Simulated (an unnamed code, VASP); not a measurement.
**One calculation of ZnSe2, two programs**

File INCAR:

```
PREC     = Accurate       # precision mode
ENCUT    = 520            # plane-wave cutoff, eV
EDIFF    = 1E-6           # SCF threshold, eV
ISMEAR   = 0              # smearing method
SIGMA    = 0.05           # smearing width, eV
LREAL    = False          # projectors in reciprocal space
LASPH    = True           # aspherical terms in the spheres
NELM     = 80             # most SCF steps
ALGO     = Normal         # electronic algorithm
ISIF     = 2              # what is computed and relaxed
LWAVE    = False          # write WAVECAR
LCHARG   = False          # write CHGCAR
GGA      = PS             # functional
NBANDS   = 60             # bands
```

The input KPOINTS:

```
Automatic mesh
0
Gamma
  6 6 6
```

The input POSCAR:

```
ZnSe2
1.0
    5.6546558049      0.0000000000      0.0000000000
    0.0000000000      5.6546558049      0.0000000000
    0.0000000000      0.0000000000      6.3795826791
Zn Se
4 8
Direct
    0.5000000000      0.5000000000      0.0000000000
    0.5000000000      0.0000000000      0.5000000000
    0.0000000000      0.5000000000      0.5000000000
    0.0000000000      0.0000000000      0.0000000000
    0.1099579274      0.8900420726      0.3900420726
    0.8900420726      0.3900420726      0.1099579274
    0.3900420726      0.1099579274      0.8900420726
    0.6099579274      0.6099579274      0.6099579274
    0.8900420726      0.1099579274      0.6099579274
    0.1099579274      0.6099579274      0.8900420726
    0.6099579274      0.8900420726      0.1099579274
    0.3900420726      0.3900420726      0.3900420726
```

Input for the unnamed code:

```yaml
crystal:
  lattice:
    - [5.6546558049, 0.0, 0.0]
    - [0.0, 5.6546558049, 0.0]
    - [0.0, 0.0, 6.3795826791]
  atoms:
    - { symbol: Zn, position: [0.5, 0.5, 0.0] }
    - { symbol: Zn, position: [0.5, 0.0, 0.5] }
    - { symbol: Zn, position: [0.0, 0.5, 0.5] }
    - { symbol: Zn, position: [0.0, 0.0, 0.0] }
    - { symbol: Se, position: [0.1099579274, 0.8900420726, 0.3900420726] }
    - { symbol: Se, position: [0.8900420726, 0.3900420726, 0.1099579274] }
    - { symbol: Se, position: [0.3900420726, 0.1099579274, 0.8900420726] }
    - { symbol: Se, position: [0.6099579274, 0.6099579274, 0.6099579274] }
    - { symbol: Se, position: [0.8900420726, 0.1099579274, 0.6099579274] }
    - { symbol: Se, position: [0.1099579274, 0.6099579274, 0.8900420726] }
    - { symbol: Se, position: [0.6099579274, 0.8900420726, 0.1099579274] }
    - { symbol: Se, position: [0.3900420726, 0.3900420726, 0.3900420726] }
basis:
  ecutwfc: 520.0
kpoints:
  mp_grid: { grid: [6, 6, 6] }
hamiltonian:
  xc: pbesol
  pseudopotentials: { kind: paw, paw: { folder: soft_1 } }
scf:
  occupations: { method: gaussian, width: 0.05 }
output:
  forces: true
  stress: true
  eigenvalues: true
  write_density: true
  write_potential: true
  elf: true
  volumetric_format: npy
```

Alike in both runs: task single point; functional PBEsol; k mesh 6 × 6 × 6; occupations gaussian, width 0.05 eV; no spin polarisation.

|  | VASP | unnamed code |
| --- | --- | --- |
| version | VASP 6.6.1 | unnamed code |
| potentials or method | VASP PAW PBE potentials, release 64 (Zn, Se) | scalar-relativistic, plane waves, PAW |
| plane-wave cutoff (eV) | 520 | 520 |
| valence electrons in the cell | 96 | 176 |

The unnamed code gave:

```
gap on the k mesh at the Fermi level (eV)                     : 0.05
least direct gap on the mesh (eV)                             : 0.05
pressure (GPa)                                                : 21.4
traceless stress, the component that is largest in VASP (GPa) : -8.53
rms of the force components (eV/Å)                            : 0.530
```

Question: What did VASP give for the same quantities?

Answer: gap on the k mesh at the Fermi level (eV): 0.04; least direct gap on the mesh (eV): 0.04; pressure (GPa): 22.0; traceless stress, the component that is largest in VASP (GPa): -8.66; rms of the force components (eV/Å): 0.559.

VASP's potentials were made for PBE, not for PBEsol, and the unnamed code warns of the same on its side. Atom by atom the forces differ by 0.029 eV/Å (rms over components). VASP's potentials hold 96 valence electrons a cell and the unnamed code's 176, so a difference there can come from the potentials and not from the codes.

Time and hardware:

- unnamed code: 51 s of wall time on 4 threads of an Arm Neoverse V1, started by `dft run input.yaml --threads 4 --pin off --max-ram 8192MiB --backend cpu --events-out ev --progress --plain --runs-dir out`.

Each run was timed once on a shared host, so it is rough. A run may also have computed things that aren't shown. The unnamed code was a development build. These times show the scale of the cost.
